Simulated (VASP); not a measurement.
# InPN in VASP: further runs, part 2 of 2

VASP 6.6.1. The steps go on from the part before.

### Step 3. Single point, PBE+D3(BJ)

File INCAR:

```
SYSTEM = InPN
ALGO = Normal ; DIPOL = 0.5 0.5 0.360
EDIFF = 1E-6 ; ENCUT = 520
GGA = PE ; GGA_COMPAT = .False.
IDIPOL = 3 ; ISIF = 2
ISMEAR = 0 ; IVDW = 12
LASPH = .True. ; LCHARG = .True.
LDIPOL = .True. ; LELF = .True.
LREAL = .False. ; LVACPOTAV = .True.
LVHAR = .True. ; LWAVE = .False.
NBANDS = 32 ; NELM = 120
NELMDL = -8 ; PREC = Accurate
SIGMA = 0.05
```

File KPOINTS:

```
k-points
0
Gamma
  9 9 1
  0 0 0
```

File POSCAR:

```
InPN
1.0
    4.1676117152      0.0000000000      0.0000000000
   -2.0838058576      3.6092576185      0.0000000000
    0.0000000000      0.0000000000     22.7556022566
P In N
2 2 2
Direct
    0.0000000000      0.0000000000      0.1757808892
    0.3333333333      0.6666666667      0.3347508268
    0.3333333333      0.6666666667      0.2131655372
    0.6666666667      0.3333333333      0.3627942765
    0.6666666667      1.2222222222      0.5122080323
    0.6666666667      1.2222222222      0.5605477769
```

Potentials or basis: VASP PAW PBE potentials, release 64 (P, In_d, N).

Started as:

```console
$ cat potpaw_PBE.64/P/POTCAR potpaw_PBE.64/In_d/POTCAR potpaw_PBE.64/N/POTCAR > POTCAR
$ mpirun -np 1 vasp_std > vasp.out
```

OUTCAR:

```text
SYSTEM = InPN
   EDIFF = 1E-6
   ENCUT = 520
   GGA = PE
   ISIF = 2
   ISMEAR = 0
   IVDW = 12
   LASPH = .True.
   LREAL = .False.
   NELM = 120
   NELMDL = -8
   PREC = Accurate
 IVDW          = 12

 ion  position               nearest neighbor table
   1  0.000  0.000  0.176-   3 2.55   3 2.55   3 2.55
   2  0.333  0.667  0.335-   4 2.49   4 2.49   4 2.49   3 2.77
   3  0.333  0.667  0.213-   1 2.55   1 2.55   1 2.55   2 2.77
   4  0.667  0.333  0.363-   2 2.49   2 2.49   2 2.49
   5  0.667  0.222  0.512-   6 1.10
   6  0.667  0.222  0.561-   5 1.10
[... 1055 lines left out ...]
  -------------------------------------------------------------------------------------
  Total       0.01309     0.01555     2.02349    -0.00511     0.00318     0.01542
  in kB       0.06128     0.07277     9.47150    -0.02392     0.01487     0.07220
  external pressure =        3.20 kB  Pullay stress =        0.00 kB

 VOLUME and BASIS-vectors are now :
 -----------------------------------------------------------------------------
  energy-cutoff  :      520.00
  volume of cell :      342.29
      direct lattice vectors                 reciprocal lattice vectors
     4.167611715  0.000000000  0.000000000     0.239945578  0.138532644  0.000000000
    -2.083805858  3.609257619  0.000000000     0.000000000  0.277065288  0.000000000
     0.000000000  0.000000000 22.755602257     0.000000000  0.000000000  0.043945222

 POSITION                                       TOTAL-FORCE (eV/Angst)
 -----------------------------------------------------------------------------------
      0.00000      0.00000      4.00000         0.001804     -0.005728      0.582870
     -0.00000      2.40617      7.61746        -0.001435      0.001507      0.063495
     -0.00000      2.40617      4.85071        -0.000535      0.001755     -0.601202
      2.08381      1.20309      8.25560        -0.009205      0.009841     -0.073366
      2.31534      0.80206     11.65560         0.019879     -0.017177     -2.255161
      2.31534      0.80206     12.75560        -0.010507      0.009801      2.283364
 -----------------------------------------------------------------------------------
    total drift:                                0.000075     -0.000081      0.000626

  FREE ENERGIE OF THE ION-ELECTRON SYSTEM (eV)
  ---------------------------------------------------
  free  energy   TOTEN  =       -32.7839552455 eV

  energy  without entropy=      -32.7823625896  energy(sigma->0) =      -32.78315892

 vacuum level on the upper side and lower side of the slab         2.294         5.123
```

OSZICAR:

```text
N       E                     dE             d eps       ncg     rms          rms(c)
DAV:   1     0.392306681155E+03    0.39231E+03   -0.19018E+04  2704   0.122E+03
DAV:   2     0.192065597434E+02   -0.37310E+03   -0.35924E+03  3120   0.307E+02
DAV:   3    -0.320951319074E+02   -0.51302E+02   -0.50950E+02  3448   0.138E+02
[... 19 lines left out ...]
DAV:  23    -0.318511270004E+02   -0.40789E-04   -0.58002E-06  2880   0.970E-03    0.160E-03
DAV:  24    -0.318511434060E+02   -0.16406E-04   -0.13997E-06  2800   0.492E-03    0.115E-03
DAV:  25    -0.318511532850E+02   -0.98790E-05   -0.29058E-07  2720   0.316E-03    0.749E-04
DAV:  26    -0.318511600159E+02   -0.67309E-05   -0.37440E-07  2696   0.225E-03    0.392E-04
DAV:  27    -0.318511607611E+02   -0.74520E-06   -0.36131E-08  2128   0.113E-03
   1 F= -.32783955E+02 E0= -.32783159E+02  d E =-.159266E-02
```

stdout:

```text
POSCAR found type information on POSCAR P InN
 POSCAR found :  3 types and       6 ions
 scaLAPACK will be used
 LDA part: xc-table for (Slater+PW92), standard interpolation
 POSCAR, INCAR and KPOINTS ok, starting setup
 FFT: planning ... GRIDC
 FFT: planning ... GRID_SOFT
 FFT: planning ... GRID
 WAVECAR not read
 entering main loop
 -----------------------------------------------------------------------------
|                                                                             |
|           W    W    AA    RRRRR   N    N  II  N    N   GGGG   !!!           |
|           W    W   A  A   R    R  NN   N  II  NN   N  G    G  !!!           |
|           W    W  A    A  R    R  N N  N  II  N N  N  G       !!!           |
|           W WW W  AAAAAA  RRRRR   N  N N  II  N  N N  G  GGG   !            |
|           WW  WW  A    A  R   R   N   NN  II  N   NN  G    G                |
|           W    W  A    A  R    R  N    N  II  N    N   GGGG   !!!           |
|                                                                             |
|     Did not find any points to average over, which means that no vacuum     |
|     field-free region was found. Please increase the size of  your cell     |
|     in the dimension of the dipole correction to obtain accurate            |
|     workfunction values.                                                    |
|                                                                             |
 -----------------------------------------------------------------------------
```

Run time: 15 min. Hardware: 1 thread of Oxide Virtual Turin-like, shared host; peak memory 0.68 GiB.

What came out:

| Quantity | Value |
| --- | --- |
| Free energy | -32.7840 eV |
| Largest force | 2.283 eV/Å |
| Band gap on the k mesh | zero (filled and empty bands touch) |
| Dispersion energy per atom | -0.155 eV |

Forces on the atoms (eV/Å):
```
P    0.002 -0.006  0.583
P   -0.001  0.002  0.063
In  -0.001  0.002 -0.601
In  -0.009  0.010 -0.073
N    0.020 -0.017 -2.255
N   -0.011  0.010  2.283
```

Caveat: the standard files for N, O and F lose accuracy on very short bonds; spin-orbit coupling is left out, which moves the levels of the heavy elements.

### Step 4. Single point, PBE+D3(BJ)

File INCAR:

```
SYSTEM = InPN
PREC = Accurate
ENCUT = 520
EDIFF = 1E-6
ISMEAR = 0
SIGMA = 0.05
LREAL = .False.
LASPH = .True.
NELM = 120
ALGO = Normal
ISIF = 2
LWAVE = .False.
LCHARG = .False.
LDIPOL = .True.
IDIPOL = 3
DIPOL = 0.5 0.5 0.360
GGA = PE
IVDW = 12
NBANDS = 32
GGA_COMPAT = .False.
NELMDL = -8
```

File KPOINTS:

```
regular mesh
0
Gamma
  9 9 1
  0 0 0
```

POSCAR: that of step 3 with these lines changed.

```diff
@@ -12,3 +12,3 @@
     0.6666666667      0.3333333333      0.3627942765
-    0.6666666667      1.2222222222      0.5122080323
-    0.6666666667      1.2222222222      0.5605477769
+    0.8888888889      1.0000000000      0.5122080323
+    0.8888888889      1.0000000000      0.5605477769
```

Started as:

```console
$ cat potpaw_PBE.64/P/POTCAR potpaw_PBE.64/In_d/POTCAR potpaw_PBE.64/N/POTCAR > POTCAR
$ mpirun -np 1 vasp_std > vasp.out
```

It took 11 min on 1 thread of Oxide Virtual Turin-like, shared host; peak memory 0.65 GiB.

Results (log left out):

| Item | Value |
| --- | --- |
| Free energy | -32.8112 eV |
| Largest force | 2.316 eV/Å |
| Band gap on the k mesh | zero (filled and empty bands touch) |
| Dispersion energy per atom | -0.156 eV |

Forces on the atoms (eV/Å):
```
P   -0.002 -0.001  0.584
P   -0.005 -0.001 -0.007
In   0.001  0.001 -0.576
In  -0.005  0.001  0.040
N    0.019  0.000 -2.316
N   -0.008  0.000  2.275
```

Levels at points of the mesh, in eV from the Fermi level:
```
           k point  band 21  band 22  band 23  band 24  band 25  band 26
(0.00, 0.00, 0.00)    -1.88     0.01     0.01     0.01     1.17     1.18
```

Caveat: the standard files for N, O and F lose accuracy on very short bonds; spin-orbit coupling is left out, which moves the levels of the heavy elements.

### Step 5. Overview

| cell | gap on the mesh (eV) | largest force (eV/Å) |
| --- | --- | --- |
| as given, atomic positions A | none | 2.29 |
| as given, atomic positions B | none | 2.28 |
| as given, atomic positions C | none | 2.32 |

Alike in all rows: task single point; level PBE+D3(BJ); potentials or basis VASP PAW PBE potentials, release 64 (P, In_d, N); no spin polarisation; k mesh 9 × 9 × 1; cutoff (eV) 520; smearing gaussian 0.05 eV.

Caveats: the standard files for N, O and F lose accuracy on very short bonds; spin-orbit coupling is left out, which moves the levels of the heavy elements.

Absolute energies hang on the potentials; compare differences alone.
